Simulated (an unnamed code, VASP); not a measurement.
**Two plane-wave programs on SiC**

POSCAR

```
SiC
1.0
    3.2006617083      0.0000000000      0.0000000000
   -1.6003308541      2.7718543483      0.0000000000
    0.0000000000      0.0000000000      9.2706276106
Si C
4 4
Direct
    0.6666666667      0.3333333333      0.9378376197
    0.3333333333      0.6666666667      0.4378376197
    0.0000000000      0.0000000000      0.6878931817
    0.0000000000      0.0000000000      0.1878931817
    0.6666666667      0.3333333333      0.7498040034
    0.3333333333      0.6666666667      0.2498040034
    0.0000000000      0.0000000000      0.5004641952
    0.0000000000      0.0000000000      0.0004641952
```

INCAR.step1

```
SYSTEM = SiC
PREC = Accurate ; ENCUT = 520
ISMEAR = 0 ; SIGMA = 0.05
LREAL = .False. ; LASPH = .True.
NELM = 60 ; NBANDS = 26
GGA = PE ; ALGO = Normal
EDIFF = 1E-4 ; LWAVE = .True.
LCHARG = .False.
```

The input INCAR.step2:

```
SYSTEM = SiC
PREC = Accurate ; ENCUT = 520
EDIFF = 1E-7 ; ISMEAR = 0
SIGMA = 0.05 ; LREAL = .False.
LASPH = .True. ; NELM = 60
ALGO = Normal ; ISIF = 2
LWAVE = .False. ; LCHARG = .True.
METAGGA = R2SCAN ; LMIXTAU = .True.
LELF = .True. ; LVHAR = .True.
NBANDS = 26 ; ISTART = 1
```

File KPOINTS:

```
Automatic mesh
0
Gamma
  12 12 4
  0 0 0
```

Input for the unnamed code:

```yaml
crystal:
  lattice:
    - [3.2006617083, 0.0, 0.0]
    - [-1.6003308541, 2.7718543483, 0.0]
    - [0.0, 0.0, 9.2706276106]
  atoms:
    - { symbol: Si, position: [0.6666666667, 0.3333333333, 0.9378376197] }
    - { symbol: Si, position: [0.3333333333, 0.6666666667, 0.4378376197] }
    - { symbol: Si, position: [0.0, 0.0, 0.6878931817] }
    - { symbol: Si, position: [0.0, 0.0, 0.1878931817] }
    - { symbol: C, position: [0.6666666667, 0.3333333333, 0.7498040034] }
    - { symbol: C, position: [0.3333333333, 0.6666666667, 0.2498040034] }
    - { symbol: C, position: [0.0, 0.0, 0.5004641952] }
    - { symbol: C, position: [0.0, 0.0, 0.0004641952] }
basis:
  ecutwfc: 500
kpoints:
  mp_grid: { grid: [12, 12, 4] }
hamiltonian:
  xc: r2scan
scf:
  occupations: { method: gaussian, width: 0.05 }
output:
  forces: true
  stress: true
  eigenvalues: true
```

Change from the starting cell: strain +0.040 along x and y, -0.080 along z, atoms carried along.

Alike in both runs: task single point; functional r2SCAN; k mesh 12 × 12 × 4; occupations gaussian, width 0.05 eV; no spin polarisation.

```csv
,VASP,unnamed code
version,VASP 6.6.1,unnamed code
potentials or method,"VASP PAW PBE potentials, release 64 (Si, C)","scalar-relativistic, plane waves, PAW"
plane-wave cutoff (eV),520,500
valence electrons in the cell,32,32
```

The unnamed code gave:

* gap on the k mesh at the Fermi level (eV): 1.86
* least direct gap on the mesh (eV): 2.96
* pressure (GPa): 5.8
* traceless stress, the component that is largest in VASP (GPa): 52.09
* rms of the force components (eV/Å): 1.187

Estimate VASP's values.

gap on the k mesh at the Fermi level (eV): 1.86; least direct gap on the mesh (eV): 2.97; pressure (GPa): 5.6; traceless stress, the component that is largest in VASP (GPa): 52.24; rms of the force components (eV/Å): 1.177.

VASP's potentials were made for PBE, not for r2SCAN. Atom by atom the forces differ by 0.010 eV/Å (rms over components).

Time and hardware:

- unnamed code: 13 s of wall time on 2 threads of an Intel Xeon Platinum 8375C (Ice Lake), started by `dft run input.yaml --threads 2 --pin off --max-ram 5120MiB --backend cpu --events-out ev --progress --plain --runs-dir out`.

Each run was timed once on a shared host, so it is rough. A run may also have computed things that aren't shown. The unnamed code was a development build.
